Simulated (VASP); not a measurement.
# NbC (Niobocarbide) (Fm-3m) in VASP: settings compared

Aim: see how the results for NbC (Niobocarbide) move with the level of theory and the settings. Levels: PBEsol, BLYP+D4, PBE. Tasks: single point.

Program: VASP 6.6.1. These are calculated values, not measurements. Logs are shortened: lines on timing, memory, paths and dates and some standing lists are left out, and cuts for length are marked.

## Step 1: The cell of the first run

Symmetry: Fm-3m, No. 225, cubic system. Conventional cell: a = 4.469 Å, b = 4.469 Å, c = 4.469 Å, α = 90.00°, β = 90.00°, γ = 90.00°. Within 3.0 Å of Nb (site symmetry m-3m) lie 6 C at 2.23 Å. Within 3.0 Å of C (site symmetry m-3m) lie 6 Nb at 2.23 Å.

## Step 2: Single point, PBEsol, non-collinear spin, zero start, spin-orbit coupling

Contents of INCAR:

```
SYSTEM = NbC
ALGO     = Normal         ! electronic algorithm
EDIFF    = 1E-6           ! SCF threshold, eV
ENCUT    = 600            ! plane-wave cutoff, eV
GGA      = PS             ! functional
GGA_COMPAT= .FALSE.      
ISIF     = 2              ! what is computed and relaxed
ISMEAR   = -1             ! smearing method
LASPH    = .TRUE.         ! aspherical terms in the spheres
LCHARG   = .FALSE.        ! write CHGCAR
LMAXMIX  = 4              ! l up to which the mixer works
LORBIT   = 11             ! projections on sites
LORBMOM  = .TRUE.       
LREAL    = .FALSE.        ! projectors in reciprocal space
LSORBIT  = .TRUE.         ! spin-orbit coupling
LWAVE    = .FALSE.        ! write WAVECAR
MAGMOM   = 0 0 0 0 0 0    ! initial moments
NBANDS   = 29             ! bands
NELM     = 200            ! most SCF steps
PREC     = Accurate       ! precision mode
SIGMA    = 0.05           ! smearing width, eV
```

Contents of KPOINTS:

```
k-points
0
G
  8 8 8
  0 0 0
```

Contents of POSCAR:

```
NbC
1.0
    0.0000000000      2.2345500000      2.2345500000
    2.2345500000      0.0000000000      2.2345500000
    2.2345500000      2.2345500000      0.0000000000
Nb C
1 1
Direct
    0.0000000000      0.0000000000      0.0000000000
    0.5000000000      0.5000000000      0.5000000000
```

Potentials or basis: VASP PAW PBE potentials, release 64 (Nb_sv, C).

The run is started by

```bash
> cat potpaw_PBE.64/Nb_sv/POTCAR potpaw_PBE.64/C/POTCAR > POTCAR
> mpirun -np 1 vasp_ncl > vasp.out
```

OUTCAR:

```text
SYSTEM = NbC
   EDIFF = 1E-6
   ENCUT = 600
   GGA = PS
   ISIF = 2
   ISMEAR = -1
   LASPH = .TRUE.
   LORBIT = 11
   LREAL = .FALSE.
   LSORBIT = .TRUE.
   NELM = 200
   PREC = Accurate

 ion  position               nearest neighbor table
   1  0.000  0.000  0.000-   2 2.23   2 2.23   2 2.23   2 2.23   2 2.23   2 2.23
   2  0.500  0.500  0.500-   1 2.23   1 2.23   1 2.23   1 2.23   1 2.23   1 2.23

  LATTYP: Found a face centered cubic cell.
 ALAT       =     4.4691000000

  Lattice vectors:

 A1 = (   0.0000000000,   2.2345500000,   2.2345500000)
 A2 = (   2.2345500000,   0.0000000000,   2.2345500000)
 A3 = (   2.2345500000,   2.2345500000,   0.0000000000)

Analysis of symmetry for initial positions (statically):
=====================================================================
 Subroutine PRICEL returns:
 Original cell was already a primitive cell.

 Routine SETGRP: Setting up the symmetry group for a
 face centered cubic supercell.

 Subroutine GETGRP returns: Found 48 space group operations
 (whereof 48 operations were pure point group operations)
 out of a pool of 48 trial point group operations.

The static configuration has the point symmetry O_h .

Analysis of symmetry for dynamics (positions and initial velocities):
=====================================================================
 Subroutine PRICEL returns:
 Original cell was already a primitive cell.

 Routine SETGRP: Setting up the symmetry group for a
 face centered cubic supercell.

 Subroutine GETGRP returns: Found 48 space group operations
 (whereof 48 operations were pure point group operations)
 out of a pool of 48 trial point group operations.

The dynamic configuration has the point symmetry O_h .

Analysis of structural, dynamic, and magnetic symmetry:
=====================================================================
 Subroutine PRICEL returns:
 Original cell was already a primitive cell.

 Routine SETGRP: Setting up the symmetry group for a
 face centered cubic supercell.

 Subroutine GETGRP returns: Found 48 space group operations
 (whereof 48 operations were pure point group operations)
 out of a pool of 48 trial point group operations.

The overall configuration has the point symmetry O_h .

 Subroutine INISYM returns: Found 48 space group operations
 (whereof 48 operations are pure point group operations),
 and found     1 'primitive' translations

----------------------------------------------------------------------------------------

                                     Primitive cell

  volume of cell :      22.3152

  direct lattice vectors                    reciprocal lattice vectors
     0.000000000  2.234550000  2.234550000    -0.223758699  0.223758699  0.223758699
     2.234550000  0.000000000  2.234550000     0.223758699 -0.223758699  0.223758699
     2.234550000  2.234550000  0.000000000     0.223758699  0.223758699 -0.223758699

  length of vectors
     3.160130916  3.160130916  3.160130916     0.387561435  0.387561435  0.387561435

  position of ions in fractional coordinates (direct lattice)
     0.000000000  0.000000000  0.000000000
     0.500000000  0.500000000  0.500000000

  ion indices of the primitive-cell ions
   primitive index   ion index
                 1           1
                 2           2

----------------------------------------------------------------------------------------

 KPOINTS: k-points

Automatic generation of k-mesh.
 Grid dimensions read from file:
 generate k-points for:    8    8    8

 Generating k-lattice:

  Cartesian coordinates                     Fractional coordinates (reciprocal lattice)
    -0.027969837  0.027969837  0.027969837     0.125000000  0.000000000  0.000000000
     0.027969837 -0.027969837  0.027969837     0.000000000  0.125000000  0.000000000
     0.027969837  0.027969837 -0.027969837     0.000000000  0.000000000  0.125000000

  Length of vectors
     0.048445179  0.048445179  0.048445179

  Shift w.r.t. Gamma in fractional coordinates (k-lattice)
     0.000000000  0.000000000  0.000000000

 Subroutine IBZKPT returns following result:
 ===========================================

 Found     29 irreducible k-points:

 Following reciprocal coordinates:
            Coordinates               Weight
  0.000000  0.000000  0.000000      1.000000
  0.125000  0.000000  0.000000      8.000000
  0.250000  0.000000  0.000000      8.000000
[... 47 lines left out ...]
   ISYM   =      2    0-nonsym 1-usesym 2-fastsym
   POTIM  = 0.5000    time-step for ionic-motion
   TEBEG  =    0.0;   TEEND  =   0.0 temperature during run
   PSTRESS=    0.0 pullay stress
   NELECT =      17.0000    total number of electrons
   NUPDOWN=      -1.0000    fix difference up-down
   EMIN   =  10.00;   EMAX   =-10.00  energy-range for DOS
   EFERMI =   0.00;   METHOD = LEGACY
   ISMEAR =    -1;   SIGMA  =   0.05  broadening in eV -4-tet -1-fermi 0-gaus
   EFERMI_NEDOS =   21; number of points for ismear=-14 and -15
   IALGO  =     38    algorithm
   IMIX   =      4    mixing-type and parameters
     AMIX     =   0.40;   BMIX     =  1.00
     AMIX_MAG =   1.60;   BMIX_MAG =  1.00
  volume/ion in A,a.u.               =      11.16        75.30
  Fermi-wavevector in a.u.,A,eV,Ry     =   1.495172  2.825465 30.416346  2.235538
  Thomas-Fermi vector in A             =   2.607351
   LORBIT       =     11    0 simple, 1 ext, 2 COOP (PROOUT), +10 PAW based schemes
   GGA     = PS    functional components
   LHFCALC =     F    Hartree Fock is set to
   AEXX    =    0.0000 exact exchange contribution
   IVDW    =     0    specifies the selected vdW correction
   LEPSILON=     F    determine dielectric tensor
   LRPA    =     F    only Hartree local field effects (RPA)
  energy-cutoff  :      600.00
  volume of cell :       22.32
 maximum number of plane-waves:      1510
 NGX is ok and might be reduce to    28
   NGX = 13   NGY = 13   NGZ = 13

 number of electron      17.0000001 magnetization       0.0000000      0.0000000     -0.0000000

 number of electron      17.0000001 magnetization       0.0000000      0.0000000      0.0000000

 number of electron      17.0000001 magnetization      -0.0000000     -0.0000000     -0.0000000

 Free energy of the ion-electron system (eV)
  ---------------------------------------------------
  ext. energy  EPLUGINS =         0.00000000
  ---------------------------------------------------
  free energy    TOTEN  =       -21.93396182 eV

  energy without entropy =      -21.92750520  energy(sigma->0) =      -21.93073351

 E-fermi :  12.5842     XC(G=0): -13.2268

 val. band max:       12.3320024158   @ k =   0.3750   0.1250   0.0000
 cond. band min:      12.6232780324   @ k =  -0.2500   0.1250   0.0000
 fundamental gap:      0.2912756166
 Fermi energy:        12.5841917388

 k-point     1 :       0.0000    0.0000    0.0000
  band No.  band energies     occupation
      1     -43.1777      1.00000
      2     -43.1777      1.00000
      3     -20.3199      1.00000
      4     -20.3199      1.00000
      5     -18.2280      1.00000
      6     -18.2280      1.00000
[... 757 lines left out ...]
     28      21.8377      0.00000
     29      25.7179      0.00000

 [... further k-points ...]
[... 5 lines left out ...]
  --------------------------------------------------------------------------------------
  -------------------------------------------------------------------------------------
  Total       -0.6219854     -0.6219854     -0.6219854     -0.0000000      0.0000000     -0.0000000
  in kB      -44.6571019    -44.6571019    -44.6571019     -0.0000000      0.0000000     -0.0000000
  external PRESSURE =     -44.6571019 kB  Pullay stress =       0.0000000 kB

 VOLUME and BASIS-vectors are now :
 -----------------------------------------------------------------------------
  energy-cutoff  :      600.00
  volume of cell :       22.32
      direct lattice vectors                 reciprocal lattice vectors
     0.000000000  2.234550000  2.234550000    -0.223758699  0.223758699  0.223758699
     2.234550000  0.000000000  2.234550000     0.223758699 -0.223758699  0.223758699
     2.234550000  2.234550000  0.000000000     0.223758699  0.223758699 -0.223758699

 POSITION                                       TOTAL-FORCE (eV/Angst)
 -----------------------------------------------------------------------------------
      0.00000      0.00000      0.00000        -0.000000     -0.000000     -0.000000
      2.23455      2.23455      2.23455         0.000000      0.000000      0.000000
 -----------------------------------------------------------------------------------
    total drift:                               -0.000000      0.000000      0.000000

  FREE ENERGIE OF THE ION-ELECTRON SYSTEM (eV)
  ---------------------------------------------------
  free  energy   TOTEN  =       -21.9339618187 eV

  energy  without entropy=      -21.9275051976  energy(sigma->0) =      -21.93073351

 orbital moment (x)

 # of ion     p       d       tot
 ----------------------------------------
  1         0.000   0.000   0.000
  2         0.000   0.000   0.000
 ----------------------------------------
            0.000   0.000   0.000

 orbital moment (y)

 # of ion     p       d       tot
 ----------------------------------------
  1         0.000  -0.000  -0.000
  2         0.000   0.000   0.000
 ----------------------------------------
            0.000  -0.000  -0.000

 orbital moment (z)

 # of ion     p       d       tot
 ----------------------------------------
  1         0.000   0.000   0.000
  2        -0.000   0.000  -0.000
 ----------------------------------------
           -0.000   0.000   0.000

 Spin-Orbit-Coupling matrix elements

 Ion:    1  E_soc:     -0.1652865
 l=   1
     0.0000000    -0.0260294    -0.0260294
    -0.0260294     0.0000000    -0.0260294
    -0.0260294    -0.0260294     0.0000000
 l=   2
     0.0000000    -0.0003249     0.0000000    -0.0003249    -0.0011935
    -0.0003249     0.0000000    -0.0008951    -0.0003249    -0.0002984
     0.0000000    -0.0008951     0.0000000    -0.0008951     0.0000000
    -0.0003249    -0.0003249    -0.0008951     0.0000000    -0.0002984
    -0.0011935    -0.0002984     0.0000000    -0.0002984     0.0000000
 l=   3
     0.0000000     0.0000000     0.0000000     0.0000000     0.0000000     0.0000000     0.0000000
     0.0000000     0.0000000     0.0000000     0.0000000     0.0000000     0.0000000     0.0000000
     0.0000000     0.0000000     0.0000000     0.0000000     0.0000000     0.0000000     0.0000000
     0.0000000     0.0000000     0.0000000     0.0000000     0.0000000     0.0000000     0.0000000
     0.0000000     0.0000000     0.0000000     0.0000000     0.0000000     0.0000000     0.0000000
     0.0000000     0.0000000     0.0000000     0.0000000     0.0000000     0.0000000     0.0000000
     0.0000000     0.0000000     0.0000000     0.0000000     0.0000000     0.0000000     0.0000000

 Ion:    2  E_soc:     -0.0000796
 l=   1
     0.0000000    -0.0000133    -0.0000133
    -0.0000133     0.0000000    -0.0000133
    -0.0000133    -0.0000133     0.0000000
 l=   2
     0.0000000     0.0000000     0.0000000     0.0000000     0.0000000
     0.0000000     0.0000000     0.0000000     0.0000000     0.0000000
     0.0000000     0.0000000     0.0000000     0.0000000     0.0000000
     0.0000000     0.0000000     0.0000000     0.0000000     0.0000000
     0.0000000     0.0000000     0.0000000     0.0000000     0.0000000
 l=   3
     0.0000000     0.0000000     0.0000000     0.0000000     0.0000000     0.0000000     0.0000000
     0.0000000     0.0000000     0.0000000     0.0000000     0.0000000     0.0000000     0.0000000
     0.0000000     0.0000000     0.0000000     0.0000000     0.0000000     0.0000000     0.0000000
     0.0000000     0.0000000     0.0000000     0.0000000     0.0000000     0.0000000     0.0000000
     0.0000000     0.0000000     0.0000000     0.0000000     0.0000000     0.0000000     0.0000000
     0.0000000     0.0000000     0.0000000     0.0000000     0.0000000     0.0000000     0.0000000
     0.0000000     0.0000000     0.0000000     0.0000000     0.0000000     0.0000000     0.0000000

 total charge

# of ion       s       p       d       tot
------------------------------------------
    1        2.168   6.084   2.395  10.647
    2        0.873   1.525   0.000   2.398
--------------------------------------------------
tot          3.041   7.609   2.395  13.045

 magnetization (x)

# of ion       s       p       d       tot
------------------------------------------
    1       -0.000  -0.000  -0.000  -0.000
    2       -0.000  -0.000   0.000  -0.000
--------------------------------------------------
tot         -0.000  -0.000  -0.000  -0.000

 magnetization (y)

# of ion       s       p       d       tot
------------------------------------------
    1        0.000  -0.000   0.000   0.000
    2       -0.000  -0.000   0.000  -0.000
--------------------------------------------------
tot         -0.000  -0.000   0.000  -0.000

 magnetization (z)

# of ion       s       p       d       tot
------------------------------------------
    1       -0.000  -0.000  -0.000  -0.000
    2       -0.000   0.000   0.000  -0.000
--------------------------------------------------
tot         -0.000  -0.000  -0.000  -0.000
```

Run time: 32 s. Hardware: 1 thread of Intel Xeon 6975P-C (Granite Rapids), shared host; peak memory 0.26 GiB.

What came out:

| Property | Result |
| --- | --- |
| Free energy | -21.9340 eV |
| Pressure | -4.5 GPa |
| Net moment | 0.00 μB per cell |
| Valence electrons inside the program's atomic spheres | Nb 10.65; C 2.40 |

Moments on the atoms (μB; x, y, z):
```
Nb  0.00 0.00 0.00
C   0.00 0.00 0.00
```

Caveat: the PAW data sets were made with another functional, which shifts forces and pressure a little.

## Step 3: Single point, BLYP+D4

Contents of INCAR:

```
PREC = Accurate
ENCUT = 600
EDIFF = 1E-6
ISMEAR = -1
SIGMA = 0.1
LREAL = F
LASPH = T
NELM = 120
ALGO = Normal
ISIF = 2
LWAVE = F
LCHARG = T
GGA = B5
ALDAX = 1.0
AGGAX = 1.0
AGGAC = 1.0
ALDAC = 0.0
IVDW = 13
VDW_S6 = 1.0
VDW_S8 = 2.34076671
VDW_A1 = 0.44488865
VDW_A2 = 4.0933009
LELF = T
LVHAR = T
NBANDS = 16
GGA_COMPAT = F
```

Contents of KPOINTS:

```
regular mesh
0
Gamma
  10 10 10
```

POSCAR is that of step 2.

Potentials or basis: VASP PAW PBE potentials, release 64 (Nb_sv, C).

The run is started by

```bash
> cat potpaw_PBE.64/Nb_sv/POTCAR potpaw_PBE.64/C/POTCAR > POTCAR
> mpirun -np 1 vasp_std > vasp.out
```

OUTCAR:

```text
PREC = Accurate
   ENCUT = 600
   EDIFF = 1E-6
   ISMEAR = -1
   LREAL = F
   LASPH = T
   NELM = 120
   ISIF = 2
   GGA = B5
   IVDW = 13

 ion  position               nearest neighbor table
   1  0.000  0.000  0.000-   2 2.23   2 2.23   2 2.23   2 2.23   2 2.23   2 2.23
   2  0.500  0.500  0.500-   1 2.23   1 2.23   1 2.23   1 2.23   1 2.23   1 2.23

  LATTYP: Found a face centered cubic cell.
 ALAT       =     4.4691000000

  Lattice vectors:

 A1 = (   0.0000000000,   2.2345500000,   2.2345500000)
 A2 = (   2.2345500000,   0.0000000000,   2.2345500000)
[... 642 lines left out ...]

  DFT-D4 for vdW energy calculation

  Edisp (eV):   -1.27537

  FORCE on cell =-STRESS in cart. coord.  units (eV):
  Direction    XX          YY          ZZ          XY          YZ          ZX
  --------------------------------------------------------------------------------------
  -------------------------------------------------------------------------------------
  Total       0.51576     0.51576     0.51576     0.00000    -0.00000    -0.00000
  in kB      37.03068    37.03068    37.03068     0.00000    -0.00000    -0.00000
  external pressure =       37.03 kB  Pullay stress =        0.00 kB

 VOLUME and BASIS-vectors are now :
 -----------------------------------------------------------------------------
  energy-cutoff  :      600.00
  volume of cell :       22.32
      direct lattice vectors                 reciprocal lattice vectors
     0.000000000  2.234550000  2.234550000    -0.223758699  0.223758699  0.223758699
     2.234550000  0.000000000  2.234550000     0.223758699 -0.223758699  0.223758699
     2.234550000  2.234550000  0.000000000     0.223758699  0.223758699 -0.223758699

 POSITION                                       TOTAL-FORCE (eV/Angst)
 -----------------------------------------------------------------------------------
      0.00000      0.00000      0.00000        -0.000000     -0.000000     -0.000000
      2.23455      2.23455      2.23455         0.000000      0.000000      0.000000
 -----------------------------------------------------------------------------------
    total drift:                               -0.000000      0.000000      0.000000

  FREE ENERGIE OF THE ION-ELECTRON SYSTEM (eV)
  ---------------------------------------------------
  free  energy   TOTEN  =       -19.7268448450 eV

  energy  without entropy=      -19.7092045483  energy(sigma->0) =      -19.71802470
```

Run time: 21 s. Hardware: 1 thread of Intel Xeon 6975P-C (Granite Rapids), shared host; peak memory 0.16 GiB.

Results:

```yaml
Free_energy: -19.7268 eV
Pressure: 3.7 GPa
Dispersion_energy_per_atom: -0.638 eV
```

Levels at points of the mesh, in eV from the Fermi level:
```csv
k point,band 5,band 6,band 7,band 8,band 9,band 10,band 11,band 12,band 13,band 14
"(0.00, 0.00, 0.00)",-13.30,-1.28,-1.28,-1.28,-0.26,-0.26,-0.26,0.35,0.35,7.85
"(0.50, 0.00, 0.00)",-9.74,-7.39,-5.10,-5.10,2.06,2.06,3.50,6.18,8.77,8.77
"(0.50, 0.50, 0.00)",-12.07,-4.03,-3.70,-1.29,-1.29,1.94,3.13,3.13,6.37,10.18
```

Caveat: the PAW data sets were made with another functional, which shifts forces and pressure a little; pairwise dispersion overbinds metals, which lowers pressure and volume.

(Continued in part 2 of 2.)
